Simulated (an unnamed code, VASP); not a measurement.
**One calculation of Ga4AsP3, two programs**

```
CELL_PARAMETERS angstrom
5.56378 0.00000 0.00000
0.00000 5.56378 0.00000
0.00000 0.00000 5.56378
ATOMIC_POSITIONS crystal
Ga 0.75450 0.75450 0.24550
Ga 0.75450 0.24550 0.75450
Ga 0.24550 0.75450 0.75450
Ga 0.24550 0.24550 0.24550
P 0.50000 0.00000 0.00000
P 0.00000 0.50000 0.00000
P 0.00000 0.00000 0.50000
As 0.50000 0.50000 0.50000
```

Alike in both runs: functional PBE; k mesh 6 × 6 × 6; occupations gaussian, width 0.02 eV; no spin polarisation.

The unnamed code relaxed the structure, and its values are those at the end. VASP's run is a single point on that final structure, the one shown.

```csv
,VASP,unnamed code
version,VASP 6.6.1,unnamed code
potentials or method,"VASP PAW PBE potentials, release 64 (Ga_d, P, As)","scalar-relativistic, plane waves, PAW"
plane-wave cutoff (eV),520,420
valence electrons in the cell,72,82
```

The unnamed code gave:

| Property | Result |
| --- | --- |
| gap on the k mesh at the Fermi level (eV) | 1.16 |
| least direct gap on the mesh (eV) | 1.16 |
| pressure (GPa) | 0.0 |
| rms of the force components (eV/Å) | 0.004 |

Task: What did VASP give for the same quantities?

Result: gap on the k mesh at the Fermi level (eV): 1.16; least direct gap on the mesh (eV): 1.16; pressure (GPa): 0.1; rms of the force components (eV/Å): 0.001.

VASP's potentials hold 72 valence electrons a cell and the unnamed code's 82, so a difference there can come from the potentials and not from the codes.

How long it took:

|  | unnamed code | VASP |
| --- | --- | --- |
| wall time | 11 s | not given |
| run on | 4 threads | 1 core |
| processor | Arm Neoverse V1 | Intel Xeon 8259CL |
| launch command | `dft run input.yaml --threads 4 --pin off --max-ram 8192MiB --backend cpu --events-out ev --progress --plain --runs-dir out` | `mpirun -np 1 vasp_std > vasp.out` |

Each run was timed once on a shared host, so it is rough. The unnamed code's time covers its whole relaxation, of 2 steps. The unnamed code was a development build. These times show the scale of the cost.
